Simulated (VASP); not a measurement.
# Se (Im-3m) in VASP: a series of runs, part 2 of 2

VASP 6.6.1.

### Step 3. Single point, r2SCAN

This run uses another cell than the first one, of 11.48 Å³/atom.

File POSCAR:

```
Se
1.0
   -1.4212923215      1.4212923215      1.4212923215
    1.4212923215     -1.4212923215      1.4212923215
    1.4212923215      1.4212923215     -1.4212923215
Se
1
Direct
    0.0000000000      0.0000000000      0.0000000000
```

File INCAR.step1:

```
  ALGO = Normal
  EDIFF = 1E-5
  ENCUT = 550
  GGA = PE
  GGA_COMPAT = F
  ISMEAR = 0
  LASPH = T
  LCHARG = F
  LREAL = F
  LWAVE = T
  NBANDS = 9
  NELM = 120
  PREC = Accurate
  SIGMA = 0.1
```

File INCAR.step2:

```
  ALGO = Normal
  EDIFF = 1E-6
  ENCUT = 550
  GGA_COMPAT = F
  ISIF = 2
  ISMEAR = 0
  ISTART = 1
  LASPH = T
  LCHARG = T
  LELF = T
  LMIXTAU = T
  LREAL = F
  LVHAR = T
  LWAVE = F
  METAGGA = R2SCAN
  NBANDS = 9
  NELM = 120
  PREC = Accurate
  SIGMA = 0.1
```

File KPOINTS:

```
k-points
0
Gamma
  8 8 8
```

Potentials or basis: VASP PAW PBE potentials, release 64 (Se).

On the command line:

```console
$ cat potpaw_PBE.64/Se/POTCAR > POTCAR
$ cp INCAR.step1 INCAR
$ mpirun -np 1 vasp_std > vasp.out
$ cp INCAR.step2 INCAR
$ mpirun -np 1 vasp_std > vasp.out
```

OUTCAR:

```text
EDIFF = 1E-6
   ENCUT = 550
   ISIF = 2
   ISMEAR = 0
   ISTART = 1
   LASPH = T
   LREAL = F
   METAGGA = R2SCAN
   NELM = 120
   PREC = Accurate

 ion  position               nearest neighbor table
   1  0.000  0.000  0.000-

  LATTYP: Found a body centered cubic cell.
 ALAT       =     2.8425846430

  Lattice vectors:

 A1 = (  -1.4212923215,   1.4212923215,   1.4212923215)
 A2 = (   1.4212923215,  -1.4212923215,   1.4212923215)
 A3 = (   1.4212923215,   1.4212923215,  -1.4212923215)

Analysis of symmetry for initial positions (statically):
=====================================================================
 Subroutine PRICEL returns:
 Original cell was already a primitive cell.

 Routine SETGRP: Setting up the symmetry group for a
 body centered cubic supercell.

 Subroutine GETGRP returns: Found 48 space group operations
 (whereof 48 operations were pure point group operations)
 out of a pool of 48 trial point group operations.

The static configuration has the point symmetry O_h .

Analysis of symmetry for dynamics (positions and initial velocities):
=====================================================================
 Subroutine PRICEL returns:
 Original cell was already a primitive cell.

 Routine SETGRP: Setting up the symmetry group for a
 body centered cubic supercell.

 Subroutine GETGRP returns: Found 48 space group operations
 (whereof 48 operations were pure point group operations)
 out of a pool of 48 trial point group operations.

The dynamic configuration has the point symmetry O_h .

 Subroutine INISYM returns: Found 48 space group operations
 (whereof 48 operations are pure point group operations),
 and found     1 'primitive' translations

----------------------------------------------------------------------------------------

                                     Primitive cell

  volume of cell :      11.4845

  direct lattice vectors                    reciprocal lattice vectors
    -1.421292321  1.421292321  1.421292321     0.000000000  0.351792515  0.351792515
     1.421292321 -1.421292321  1.421292321     0.351792515  0.000000000  0.351792515
     1.421292321  1.421292321 -1.421292321     0.351792515  0.351792515  0.000000000

  length of vectors
     2.461750513  2.461750513  2.461750513     0.497509746  0.497509746  0.497509746

  position of ions in fractional coordinates (direct lattice)
     0.000000000  0.000000000  0.000000000

  ion indices of the primitive-cell ions
   primitive index   ion index
                 1           1

----------------------------------------------------------------------------------------

 KPOINTS: k-points

Automatic generation of k-mesh.
 Grid dimensions read from file:
 generate k-points for:    8    8    8

 Generating k-lattice:

  Cartesian coordinates                     Fractional coordinates (reciprocal lattice)
     0.000000000  0.043974064  0.043974064     0.125000000  0.000000000  0.000000000
     0.043974064  0.000000000  0.043974064     0.000000000  0.125000000  0.000000000
     0.043974064  0.043974064  0.000000000     0.000000000  0.000000000  0.125000000

  Length of vectors
     0.062188718  0.062188718  0.062188718

  Shift w.r.t. Gamma in fractional coordinates (k-lattice)
     0.000000000  0.000000000  0.000000000

 Subroutine IBZKPT returns following result:
 ===========================================

 Found     29 irreducible k-points:

 Following reciprocal coordinates:
            Coordinates               Weight
  0.000000  0.000000  0.000000      1.000000
  0.125000  0.000000  0.000000     12.000000
  0.250000  0.000000  0.000000     12.000000
  0.375000  0.000000  0.000000     12.000000
  0.500000  0.000000  0.000000      6.000000
  0.125000  0.125000  0.000000     24.000000
[... 16 lines left out ...]
 -0.250000  0.250000  0.250000      6.000000
 -0.375000  0.375000  0.250000     24.000000
 [... further k-points ...]
   k-points           NKPTS =     29   k-points in BZ     NKDIM =     29   number of bands    NBANDS=      9
   number of dos      NEDOS =    301   number of ions     NIONS =      1
   total plane-waves  NPLWV =   8000
   dimension x,y,z NGX =    20 NGY =   20 NGZ =   20
   dimension x,y,z NGXF=    40 NGYF=   40 NGZF=   40
   ions per type =               1
   NGX,Y,Z   is equivalent  to a cutoff of  13.51, 13.51, 13.51 a.u.
   NGXF,Y,Z  is equivalent  to a cutoff of  27.01, 27.01, 27.01 a.u.
 SYSTEM =  unknown system
   PREC   = accura    normal or accurate (medium, high low for compatibility)
   ISTART =      1    job   : 0-new  1-cont  2-samecut
   ICHARG =      0    charge: 1-file 2-atom 10-const
   ISPIN  =      1    spin polarized calculation?
   LNONCOLLINEAR =      F non collinear calculations
   LSORBIT =      F    spin-orbit coupling
   LASPH  =      T    aspherical Exc in radial PAW
   ENCUT  =  550.0 eV  40.42 Ry    6.36 a.u.   4.71  4.71  4.71*2*pi/ulx,y,z
   NELM   =    120;   NELMIN=  2; NELMDL=  0     # of ELM steps
   EDIFF  = 0.1E-05   stopping-criterion for ELM
   LREAL  =      F    real-space projection
   EDIFFG = 0.1E-04   stopping-criterion for IOM
   NSW    =      0    number of steps for IOM
   IBRION =     -1    ionic relax: 0-MD 1-quasi-New 2-CG
   NFREE  =      0    steps in history (QN), initial steepest desc. (CG)
   ISIF   =      2    stress and relaxation
   ISYM   =      2    0-nonsym 1-usesym 2-fastsym
   POTIM  = 0.5000    time-step for ionic-motion
   TEBEG  =    0.0;   TEEND  =   0.0 temperature during run
   PSTRESS=    0.0 pullay stress
   NELECT =       6.0000    total number of electrons
   NUPDOWN=      -1.0000    fix difference up-down
   EMIN   =  10.00;   EMAX   =-10.00  energy-range for DOS
   EFERMI =   0.00;   METHOD = LEGACY
   ISMEAR =     0;   SIGMA  =   0.10  broadening in eV -4-tet -1-fermi 0-gaus
   EFERMI_NEDOS =   21; number of points for ismear=-14 and -15
   IALGO  =     38    algorithm
   IMIX   =      4    mixing-type and parameters
     AMIX     =   0.40;   BMIX     =  1.00
     AMIX_MAG =   1.60;   BMIX_MAG =  1.00
  volume/ion in A,a.u.               =      11.48        77.50
  Fermi-wavevector in a.u.,A,eV,Ry     =   1.318525  2.491652 23.653855  1.738509
  Thomas-Fermi vector in A             =   2.448489
   LORBIT       =      0    0 simple, 1 ext, 2 COOP (PROOUT), +10 PAW based schemes
   METAGGA = R2SCAN    functional components
   LHFCALC =     F    Hartree Fock is set to
   AEXX    =    0.0000 exact exchange contribution
   IVDW    =     0    specifies the selected vdW correction
   LEPSILON=     F    determine dielectric tensor
   LRPA    =     F    only Hartree local field effects (RPA)
 non-spin polarized calculation
 Gauss-broadening in eV      SIGMA  =   0.10
  energy-cutoff  :      550.00
  volume of cell :       11.48
 maximum number of plane-waves:       370
   NGX =  9   NGY =  9   NGZ =  9

 number of electron       6.0000000 magnetization

 Free energy of the ion-electron system (eV)
  ---------------------------------------------------
  ext. energy  EPLUGINS =         0.00000000
  ---------------------------------------------------
  free energy    TOTEN  =       -11.14469729 eV

  energy without entropy =      -11.13935794  energy(sigma->0) =      -11.14202762

 E-fermi :  14.3155     XC(G=0): -14.2137

 val. band max:       14.2503544235   @ k =   0.1250   0.1250   0.1250
 cond. band min:      14.3623657164   @ k =   0.1250   0.1250   0.0000
 fundamental gap:      0.1120112929
 Fermi energy:        14.3154652838

 k-point     1 :       0.0000    0.0000    0.0000
  band No.  band energies     occupation
      1      -9.8959      2.00000
      2      22.0375      0.00000
      3      22.0375      0.00000
      4      22.0375      0.00000
      5      28.9226      0.00000
      6      28.9226      0.00000
      7      28.9226      0.00000
      8      33.3156      0.00000
      9      33.3156      0.00000

 k-point     2 :       0.1250    0.0000    0.0000
  band No.  band energies     occupation
      1      -9.2944      2.00000
      2      18.1749      0.00000
      3      20.0528      0.00000
      4      21.5098      0.00000
      5      26.8347      0.00000
      6      27.5962      0.00000
      7      31.6736      0.00000
      8      31.7440      0.00000
      9      31.9199      0.00000
[... 253 lines left out ...]
 k-point    24 :      -0.3750    0.3750    0.2500
  band No.  band energies     occupation
      1      -2.2056      2.00000
      2       7.4696      2.00000
      3      10.9410      2.00000
      4      13.6208      2.00000
      5      19.7290      0.00000
      6      27.9366      0.00000
      7      31.6404      0.00000
      8      34.2966      0.00000
      9      40.3808      0.00000

 [... further k-points ...]
[... 5 lines left out ...]
  --------------------------------------------------------------------------------------
  -------------------------------------------------------------------------------------
  Total       10.6660297     10.6660297     10.6660297     -0.0000000     -0.0000000     -0.0000000
  in kB     1488.0007459   1488.0007459   1488.0007459     -0.0000000     -0.0000000     -0.0000000
  external PRESSURE =    1488.0007459 kB  Pullay stress =       0.0000000 kB

 VOLUME and BASIS-vectors are now :
 -----------------------------------------------------------------------------
  energy-cutoff  :      550.00
  volume of cell :       11.48
      direct lattice vectors                 reciprocal lattice vectors
    -1.421292321  1.421292321  1.421292321     0.000000000  0.351792515  0.351792515
     1.421292321 -1.421292321  1.421292321     0.351792515  0.000000000  0.351792515
     1.421292321  1.421292321 -1.421292321     0.351792515  0.351792515  0.000000000

 POSITION                                       TOTAL-FORCE (eV/Angst)
 -----------------------------------------------------------------------------------
      0.00000      0.00000      0.00000         0.000000      0.000000     -0.000000
 -----------------------------------------------------------------------------------
    total drift:                                0.000000      0.000000     -0.000000

  FREE ENERGIE OF THE ION-ELECTRON SYSTEM (eV)
  ---------------------------------------------------
  free  energy   TOTEN  =       -11.1446972930 eV

  energy  without entropy=      -11.1393579434  energy(sigma->0) =      -11.14202762
```

OSZICAR.step1:

```text
N       E                     dE             d eps       ncg     rms          rms(c)
DAV:   1     0.109164313585E+02    0.10916E+02   -0.35160E+03   530   0.644E+02
DAV:   2    -0.379201761281E+00   -0.11296E+02   -0.11011E+02   726   0.841E+01
DAV:   3    -0.521504684499E+00   -0.14230E+00   -0.14168E+00   659   0.824E+00
DAV:   4    -0.521620313744E+00   -0.11563E-03   -0.11563E-03   666   0.223E-01
DAV:   5    -0.521620343354E+00   -0.29610E-07   -0.30107E-07   613   0.368E-03    0.102E+01
DAV:   6    -0.509034814317E+00    0.12586E-01   -0.14658E-03   624   0.276E-01    0.614E+00
DAV:   7    -0.502598450332E+00    0.64364E-02   -0.26337E-03   621   0.402E-01    0.638E-02
DAV:   8    -0.502571392648E+00    0.27058E-04   -0.40130E-05   630   0.387E-02    0.157E-02
DAV:   9    -0.502570227245E+00    0.11654E-05   -0.39134E-06   315   0.124E-02
   1 F= -.50257023E+00 E0= -.50012105E+00  d E =-.489835E-02
```

Wall time 7.6 s (1 thread of Intel Xeon 8481C, shared host); peak memory 0.13 GiB.

Results:

```yaml
Free_energy: -11.1447 eV
Pressure: 148.8 GPa
Band_gap_on_the_k_mesh: zero (bands 3 and 4 overlap by 15.88 eV)
```

Levels at points of the mesh, in eV from the Fermi level:
```tsv
k point	band 1	band 2	band 3	band 4	band 5	band 6	band 7
(0.00, 0.00, 0.00)	-24.21	7.72	7.72	7.72	14.61	14.61	14.61
(0.50, 0.00, 0.00)	-15.78	-13.13	0.60	4.43	7.89	8.83	23.29
(0.50, 0.50, 0.50)	-8.02	-6.37	-6.37	-6.37	1.09	1.09	31.29
```

Caveat: the k points lie up to 0.39 Å⁻¹ apart, too coarse for converged energies and pressures of a metal; the PAW data sets were made with another functional, which shifts forces and pressure a little.

The gap in the log of VASP goes by the Fermi energy; the results here count the filled bands.